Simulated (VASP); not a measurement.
Here is a VASP 6.6.1 calculation.

INCAR

```
ALGO = Normal ; EDIFF = 1E-6
ENCUT = 500 ; GGA_COMPAT = F
ISIF = 2 ; ISMEAR = -1
LASPH = T ; LCHARG = F
LREAL = F ; LWAVE = F
NBANDS = 12 ; NELM = 120
PREC = Accurate ; SIGMA = 0.05
```

Contents of KPOINTS:

```
k-points
0
Gamma
  23 23 23
```

File POSCAR:

```
V
1.0
   -1.4629961724      1.4629961724      1.4629961724
    1.4629961724     -1.4629961724      1.4629961724
    1.4629961724      1.4629961724     -1.4629961724
V
1
Direct
    0.0000000000      0.0000000000      0.0000000000
```

Potentials or basis: VASP PAW LDA potentials, release 64 (V_sv).

The run is started by

```bash
$ cat potpaw_LDA.64/V_sv/POTCAR > POTCAR
$ mpirun -np 1 vasp_std > vasp.out
```

Problem. Predict the band gap on the k mesh.

Solution. Zero (an odd number of electrons rules out a gap without spin polarisation).

Problem. What does it give for the pressure?

Solution. 0.4 GPa.

Run time: the LDA single point behind this took 28 s of wall time on one MPI rank of Intel Xeon (Emerald Rapids). The host was shared, so the time is rough.
